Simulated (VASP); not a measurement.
The system is Rb2ZrH4.

```
Rb Zr H
1.0
     3.23501    1.86774    4.09994
    -3.23501    1.86774    4.09994
     0.00000   -3.73547    4.09994
Rb Zr H
2 1 4
Direct
  0.26341 0.26341 0.26341
  0.73659 0.73659 0.73659
  0.00000 0.00000 0.00000
  0.00000 0.00000 0.50000
  0.50000 0.00000 0.00000
  0.00000 0.50000 0.00000
  0.50000 0.50000 0.50000
```

The cell was generated, and may not be a known phase.

* Program: VASP 6.6.1
* Task: relaxation of cell and atoms
* Functional: PBE
* Potentials or basis: VASP PAW PBE potentials, release 64 (Rb_sv, Zr_sv, H)
* Cutoff: 500 eV
* k mesh: 3 × 3 × 3
* Occupations: gaussian, width 0.15 eV
* Spin: no spin polarisation

At the start: pressure 2.9 GPa; volume 21.23 Å³/atom.

Question: How do energy, volume and symmetry change on relaxing?

Answer: Over 11 steps the energy falls by 268.7 meV/atom and the volume is 21.36 Å³/atom (+0.6 %); space group R-3m (No. 166, to 0.1 Å) before and after.

The path:
| step | energy change (eV) | largest force (eV/Å) | pressure (GPa) | volume (Å³) |
| --- | --- | --- | --- | --- |
| 1 | 0.0000 | 2.9343 | 2.87 | 148.63 |
| 2 | -0.8715 | 2.0207 | 0.51 | 156.92 |
| 3 | -1.5786 | 0.7281 | -1.88 | 171.80 |
| 4 | -1.6270 | 0.3752 | -2.24 | 176.30 |
| 5 | -1.8045 | 0.1059 | -1.40 | 165.33 |
| 6 | -1.8392 | 0.1439 | -0.77 | 159.10 |
| 7 | -1.8393 | 0.1673 | -0.72 | 158.61 |
| 8 | -1.8675 | 0.0382 | -0.38 | 154.35 |
| 9 | -1.8784 | 0.0885 | -0.02 | 150.29 |
| 10 | -1.8786 | 0.1071 | 0.04 | 149.71 |
| 11 | -1.8810 | 0.0580 | 0.02 | 149.55 |

Final structure:
```yaml
crystal:
  lattice:
    - [3.36659, 1.94370, 3.80905]
    - [-3.36659, 1.94370, 3.80905]
    - [0.00000, -3.88740, 3.80905]
  atoms:
    - { symbol: Rb, position: [0.30711, 0.30711, 0.30711] }
    - { symbol: Rb, position: [0.69289, 0.69289, 0.69289] }
    - { symbol: Zr, position: [0.00000, 0.00000, 0.00000] }
    - { symbol: H, position: [0.00000, 0.00000, 0.50000] }
    - { symbol: H, position: [0.50000, 0.00000, 0.00000] }
    - { symbol: H, position: [0.00000, 0.50000, 0.00000] }
    - { symbol: H, position: [0.50000, 0.50000, 0.50000] }
```

Caveat: the k points lie up to 0.40 Å⁻¹ apart in the final cell; the relaxation stopped at a loose force limit of 0.08 eV/Å, so its end isn't a converged minimum.

Run time: the PBE cell relaxation behind this (7 atoms in its input) needed 5.5 min on one MPI rank of Intel Xeon (Emerald Rapids). The command was `mpirun -np 1 vasp_std > vasp.out`. The host was shared with other jobs, which can slow a run.
